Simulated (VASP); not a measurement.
# PaGe2 (Cmmm) in VASP: single point with PBE+U

Aim: the single point of PaGe2 with PBE+U.

Everything below comes from runs of VASP 6.6.1. Logs are shortened: lines on timing, memory, paths and dates and some standing lists are left out, and cuts for length are marked.

**1. The cell of the first run**

It takes space group Cmmm (No. 65, orthorhombic). Conventional cell: a = 4.418 Å, b = 7.568 Å, c = 3.989 Å, α = 90.00°, β = 90.00°, γ = 90.00°. Within 4.2 Å of Pa (site symmetry mmm) lie 12 Ge at 3.22 to 3.23 Å and 2 Pa at 3.99 Å. Ge (site symmetry m2m) has 3 Ge at 2.52 to 2.54 Å and 6 Pa at 3.22 to 3.23 Å within 3.3 Å.

**2. Single point, PBE+U, collinear spin**

File INCAR:

```
SYSTEM = PaGe2
PREC = Accurate
ENCUT = 500
EDIFF = 1E-6
ISMEAR = 0
SIGMA = 0.05
LREAL = .False.
LASPH = .True.
NELM = 200
ALGO = Normal
ISIF = 2
LWAVE = .False.
LCHARG = .False.
ISPIN = 2
MAGMOM = 2 -2 0 0 0 0
LORBIT = 11
LMAXMIX = 6
LDAU = .True.
LDAUTYPE = 2
LDAUL = 3 -1
LDAUU = 2 0
LDAUJ = 0 0
LDAUPRINT = 1
GGA = PE
NBANDS = 54
GGA_COMPAT = .False.
```

File KPOINTS:

```
regular mesh
0
Gamma
  4 2 4
  0 0 0
```

File POSCAR:

```
PaGe2
1.0
    4.3817167918     -0.0212246019      0.0000000000
   -4.4184788806      7.6530299134      0.0000000000
    0.0000000000      0.0000000000      3.9891157608
Pa Ge
2 4
Direct
    0.0000000000      0.0000000000      0.0000000000
    0.0000000000      0.5000000000      0.0000000000
    0.3333319014      0.3333329754      0.5000000000
    0.6666680986      0.1666670247      0.5000000000
    0.3333319014      0.8333329754      0.5000000000
    0.6666680986      0.6666670247      0.5000000000
```

Potentials or basis: VASP PAW PBE potentials, release 64 (Pa, Ge_d).

Launch:

```bash
$ cat potpaw_PBE.64/Pa/POTCAR potpaw_PBE.64/Ge_d/POTCAR > POTCAR
$ mpirun -np 1 vasp_std > vasp.out
```

OUTCAR:

```text
SYSTEM = PaGe2
   PREC = Accurate
   ENCUT = 500
   EDIFF = 1E-6
   ISMEAR = 0
   LREAL = .False.
   LASPH = .True.
   NELM = 200
   ISIF = 2
   ISPIN = 2
   LORBIT = 11
   GGA = PE

 ion  position               nearest neighbor table
   1  0.000  0.000  0.000-   4 3.22   4 3.22   5 3.22   5 3.22   6 3.23   6 3.23   5 3.23   5 3.23
                             3 3.23   3 3.23   4 3.23   4 3.23
   2  0.000  0.500  0.000-   6 3.22   6 3.22   3 3.22   3 3.22   4 3.23   4 3.23   3 3.23   3 3.23
                             5 3.23   5 3.23   6 3.23   6 3.23
   3  0.333  0.333  0.500-   4 2.52   6 2.54   4 2.54   2 3.22   2 3.22   2 3.23   2 3.23   1 3.23
                             1 3.23
   4  0.667  0.167  0.500-   3 2.52   5 2.54   3 2.54   1 3.22   1 3.22   2 3.23   2 3.23   1 3.23
                             1 3.23
   5  0.333  0.833  0.500-   6 2.52   4 2.54   6 2.54   1 3.22   1 3.22   1 3.23   1 3.23   2 3.23
                             2 3.23
   6  0.667  0.667  0.500-   5 2.52   3 2.54   5 2.54   2 3.22   2 3.22   1 3.23   1 3.23   2 3.23
                             2 3.23

  LATTYP: Found a simple monoclinic cell.
 ALAT       =     4.3817681964
 B/A-ratio  =     0.9103895008
 C/A-ratio  =     1.7417383827
 COS(beta)  =    -0.0096606339

  Lattice vectors:

 A1 = (   4.3817167918,  -0.0212246019,   0.0000000000)
 A2 = (   0.0000000000,   0.0000000000,  -3.9891157608)
 A3 = (  -0.0367620888,   7.6318053115,   0.0000000000)

Analysis of symmetry for initial positions (statically):
=====================================================================
 Subroutine PRICEL returns following result:

  LATTYP: Found a base centered orthorhombic cell.
 ALAT       =     4.4184788806
 B/A-ratio  =     1.7128364105
 C/A-ratio  =     0.9028255806
[... 12 lines left out ...]
 Subroutine GETGRP returns: Found  4 space group operations
 (whereof  4 operations were pure point group operations)
 out of a pool of  4 trial point group operations.

The static configuration has the point symmetry C_2h.

Analysis of symmetry for dynamics (positions and initial velocities):
=====================================================================
 Subroutine PRICEL returns following result:

  LATTYP: Found a base centered orthorhombic cell.
 ALAT       =     4.4184788806
 B/A-ratio  =     1.7128364105
 C/A-ratio  =     0.9028255806
[... 12 lines left out ...]
 Subroutine GETGRP returns: Found  4 space group operations
 (whereof  4 operations were pure point group operations)
 out of a pool of  4 trial point group operations.

The dynamic configuration has the point symmetry C_2h.

Analysis of structural, dynamic, and magnetic symmetry:
=====================================================================
 Subroutine PRICEL returns following result:

  LATTYP: Found a base centered orthorhombic cell.
 ALAT       =     4.4184788806
 B/A-ratio  =     1.7128364105
 C/A-ratio  =     0.9028255806
[... 12 lines left out ...]
 Subroutine GETGRP returns: Found  4 space group operations
[... 222 lines left out ...]
 -0.0000 -0.0104  0.0000  0.0962  0.0000  0.0345 -0.0000
  0.0024  0.0000 -0.0007  0.0000  0.0620 -0.0000 -0.0035
 -0.0000  0.0088  0.0000  0.0345 -0.0000  0.3535 -0.0000
  0.0005 -0.0000 -0.0010 -0.0000 -0.0035 -0.0000  0.0290

 occupancies and eigenvectors

  o =  0.0122  v =  0.0114 -0.0000  0.0258 -0.0000  0.1214 -0.0000 -0.9922  0.0000  0.0000  0.0000  0.0000  0.0000  0.0000  0.0000      0.0000  0.0000  0.0000  0.0000  0.0000  0.0000  0.0000  0.0000  0.0000  0.0000  0.0000  0.0000  0.0000  0.0000
  o =  0.0248  v = -0.0000 -0.0600  0.0000  0.9188 -0.0000  0.3902 -0.0000  0.0000  0.0000  0.0000  0.0000  0.0000  0.0000  0.0000      0.0000  0.0000  0.0000  0.0000  0.0000  0.0000  0.0000  0.0000  0.0000  0.0000  0.0000  0.0000  0.0000  0.0000
  o =  0.0285  v =  0.0000  0.0000  0.0000  0.0000  0.0000  0.0000  0.0000 -0.0258 -0.0000  0.0825 -0.0000  0.1087  0.0000  0.9903      0.0000  0.0000  0.0000  0.0000  0.0000  0.0000  0.0000  0.0000  0.0000  0.0000  0.0000  0.0000  0.0000  0.0000
  o =  0.0334  v = -0.9486 -0.0000  0.0628  0.0000  0.3090  0.0000  0.0285  0.0000  0.0000  0.0000  0.0000  0.0000  0.0000  0.0000      0.0000  0.0000  0.0000  0.0000  0.0000  0.0000  0.0000  0.0000  0.0000  0.0000  0.0000  0.0000  0.0000  0.0000
  o =  0.0355  v =  0.3069 -0.0000 -0.0570  0.0000  0.9428 -0.0000  0.1173  0.0000  0.0000  0.0000  0.0000  0.0000  0.0000  0.0000      0.0000  0.0000  0.0000  0.0000  0.0000  0.0000  0.0000  0.0000  0.0000  0.0000  0.0000  0.0000  0.0000  0.0000
  o =  0.0401  v =  0.0000 -0.1600  0.0000 -0.3947  0.0000  0.9048 -0.0000  0.0000  0.0000  0.0000  0.0000  0.0000  0.0000  0.0000      0.0000  0.0000  0.0000  0.0000  0.0000  0.0000  0.0000  0.0000  0.0000  0.0000  0.0000  0.0000  0.0000  0.0000
  o =  0.0410  v = -0.0770  0.0000 -0.9961 -0.0000 -0.0313  0.0000 -0.0307  0.0000  0.0000  0.0000  0.0000  0.0000  0.0000  0.0000      0.0000  0.0000  0.0000  0.0000  0.0000  0.0000  0.0000  0.0000  0.0000  0.0000  0.0000  0.0000  0.0000  0.0000
  o =  0.0411  v =  0.0000  0.0000  0.0000  0.0000  0.0000  0.0000  0.0000  0.0938  0.0000  0.9922 -0.0000  0.0098  0.0000 -0.0813      0.0000  0.0000  0.0000  0.0000  0.0000  0.0000  0.0000  0.0000  0.0000  0.0000  0.0000  0.0000  0.0000  0.0000
  o =  0.0518  v =  0.0000 -0.9853 -0.0000  0.0081 -0.0000 -0.1706 -0.0000  0.0000  0.0000  0.0000  0.0000  0.0000  0.0000  0.0000      0.0000  0.0000  0.0000  0.0000  0.0000  0.0000  0.0000  0.0000  0.0000  0.0000  0.0000  0.0000  0.0000  0.0000
  o =  0.0528  v =  0.0000  0.0000  0.0000  0.0000  0.0000  0.0000  0.0000  0.9655 -0.0000 -0.0841  0.0000 -0.2395 -0.0000  0.0584      0.0000  0.0000  0.0000  0.0000  0.0000  0.0000  0.0000  0.0000  0.0000  0.0000  0.0000  0.0000  0.0000  0.0000
  o =  0.0630  v =  0.0000  0.0000  0.0000  0.0000  0.0000  0.0000  0.0000  0.2416  0.0000 -0.0402 -0.0000  0.9647  0.0000 -0.0962      0.0000  0.0000  0.0000  0.0000  0.0000  0.0000  0.0000  0.0000  0.0000  0.0000  0.0000  0.0000  0.0000  0.0000
  o =  0.0913  v =  0.0000  0.0000  0.0000  0.0000  0.0000  0.0000  0.0000 -0.0000 -0.0385 -0.0000 -0.9906 -0.0000  0.1315 -0.0000      0.0000  0.0000  0.0000  0.0000  0.0000  0.0000  0.0000  0.0000  0.0000  0.0000  0.0000  0.0000  0.0000  0.0000
  o =  0.3564  v =  0.0000  0.0000  0.0000  0.0000  0.0000  0.0000  0.0000 -0.0000  0.2147 -0.0000 -0.1367 -0.0000 -0.9671 -0.0000      0.0000  0.0000  0.0000  0.0000  0.0000  0.0000  0.0000  0.0000  0.0000  0.0000  0.0000  0.0000  0.0000  0.0000
  o =  0.3916  v =  0.0000  0.0000  0.0000  0.0000  0.0000  0.0000  0.0000  0.0000 -0.9759  0.0000  0.0090  0.0000 -0.2180 -0.0000      0.0000  0.0000  0.0000  0.0000  0.0000  0.0000  0.0000  0.0000  0.0000  0.0000  0.0000  0.0000  0.0000  0.0000

 number of electron      81.9999990 magnetization       0.0000000

 Free energy of the ion-electron system (eV)
  ---------------------------------------------------
  ext. energy  EPLUGINS =         0.00000000
  ---------------------------------------------------
  free energy    TOTEN  =       -36.08451084 eV

  energy without entropy =      -36.07832801  energy(sigma->0) =      -36.08141943

 E-fermi :   8.9473     XC(G=0): -11.2897

 val. band max:        8.8973999209   @ k =  -0.0000   0.5000   0.2500
 cond. band min:       8.9824398467   @ k =   0.2500   0.0000   0.5000
 fundamental gap:      0.0850399258
 Fermi energy:         8.9473066057

 spin component 1

 k-point     1 :       0.0000    0.0000    0.0000
  band No.  band energies     occupation
      1     -34.1266      1.00000
      2     -33.6260      1.00000
      3     -15.8398      1.00000
      4     -15.8319      1.00000
      5     -15.7766      1.00000
      6     -15.7651      1.00000
[... 997 lines left out ...]
     52      10.4446      0.00000
     53      10.4981      0.00000
 Fermi energy:         8.9473066057

 spin component 2

 k-point     1 :       0.0000    0.0000    0.0000
  band No.  band energies     occupation
      1     -34.1266      1.00000
      2     -33.6260      1.00000
      3     -15.8398      1.00000
      4     -15.8319      1.00000
      5     -15.7766      1.00000
      6     -15.7651      1.00000
[... 997 lines left out ...]
     52      10.4446      0.00000
     53      10.4981      0.00000
 [bands above 53 left out]

------------------------ aborting loop because EDIFF is reached ----------------------------------------

  FORCE on cell =-STRESS in cart. coord.  units (eV):
  Direction    XX          YY          ZZ          XY          YZ          ZX
  --------------------------------------------------------------------------------------
  -------------------------------------------------------------------------------------
  Total       -3.3118370     -3.4473849     -3.4752782     -0.1811613      0.0000000      0.0000000
  in kB      -39.7778625    -41.4059036    -41.7409245     -2.1758952      0.0000000      0.0000000
  external PRESSURE =     -40.9748969 kB  Pullay stress =       0.0000000 kB

 VOLUME and BASIS-vectors are now :
 -----------------------------------------------------------------------------
  energy-cutoff  :      500.00
  volume of cell :      133.39
      direct lattice vectors                 reciprocal lattice vectors
     4.381716792 -0.021224602  0.000000000     0.228861088  0.132133011  0.000000000
    -4.418478881  7.653029913  0.000000000     0.000634714  0.131033654  0.000000000
     0.000000000  0.000000000  3.989115761     0.000000000  0.000000000  0.250682121

 POSITION                                       TOTAL-FORCE (eV/Angst)
 -----------------------------------------------------------------------------------
      0.00000      0.00000      0.00000         0.000000     -0.000000     -0.000000
     -2.20924      3.82651      0.00000         0.000000     -0.000000     -0.000000
     -0.01226      2.54393      1.99456         0.061933      0.011995      0.000000
      2.18474      1.26136      1.99456        -0.061933     -0.011995     -0.000000
     -2.22150      6.37045      1.99456         0.061933      0.011995      0.000000
     -0.02450      5.08787      1.99456        -0.061933     -0.011995     -0.000000
 -----------------------------------------------------------------------------------
    total drift:                                0.000000     -0.000001      0.000000

  FREE ENERGIE OF THE ION-ELECTRON SYSTEM (eV)
  ---------------------------------------------------
  free  energy   TOTEN  =       -36.0845108447 eV

  energy  without entropy=      -36.0783280136  energy(sigma->0) =      -36.08141943

 total charge

# of ion       s       p       d       f       tot
--------------------------------------------------
    1        2.122   5.850   1.144   1.254  10.371
    2        2.122   5.850   1.144   1.254  10.371
    3        1.148   1.205  10.047   0.000  12.400
    4        1.148   1.205  10.047   0.000  12.400
    5        1.148   1.205  10.047   0.000  12.400
    6        1.148   1.205  10.047   0.000  12.400
--------------------------------------------------
tot          8.837  16.520  42.474   2.509  70.340

 magnetization (x)

# of ion       s       p       d       f       tot
--------------------------------------------------
    1        0.016   0.016   0.073   0.782   0.887
    2       -0.016  -0.016  -0.073  -0.782  -0.887
    3        0.002   0.000  -0.003   0.000  -0.001
    4       -0.002  -0.000   0.003   0.000   0.001
    5       -0.002  -0.000   0.003   0.000   0.001
    6        0.002   0.000  -0.003   0.000  -0.001
--------------------------------------------------
tot          0.000   0.000   0.000   0.000   0.000
```

Run time: 43 min. Hardware: 1 thread of AMD EPYC 7R13 (Zen 3), shared host; peak memory 0.39 GiB.

Results:

- Free energy: -36.0845 eV
- Pressure: -4.1 GPa
- Largest force: 0.063 eV/Å
- Band gap on the k mesh: zero (filled and empty bands overlap)
- Net moment: 0.00 μB per cell
- Site moments: Pa +0.89, -0.89; Ge -0.00, +0.00 (each value once) μB
- Valence electrons inside the program's atomic spheres: Pa 10.37; Ge 12.40

Forces on the atoms (eV/Å):
```
Pa   0.000  0.000  0.000
Pa   0.000  0.000  0.000
Ge   0.062  0.012  0.000
Ge  -0.062 -0.012  0.000
Ge   0.062  0.012  0.000
Ge  -0.062 -0.012  0.000
```

Eigenvalues of the final occupation matrices:
| site | spin | trace | eigenvalues |
| --- | --- | --- | --- |
| site 1 f | 1 | 1.02 | 0.03 0.04 0.05 0.06 0.09 0.36 0.39 |
| site 1 f | 2 | 0.24 | 0.01 0.02 0.03 0.04 0.04 0.04 0.05 |
| site 2 f | 1 | 0.24 | 0.01 0.02 0.03 0.04 0.04 0.04 0.05 |
| site 2 f | 2 | 1.02 | 0.03 0.04 0.05 0.06 0.09 0.36 0.39 |

Caveat: the k points lie up to 0.41 Å⁻¹ apart, too coarse for converged energies and pressures of a metal; spin-orbit coupling is left out, which moves the levels of the heavy elements; the U is typed as a test and isn't derived for this compound.

The gap in the log of VASP goes by the Fermi energy; the results here count the filled bands.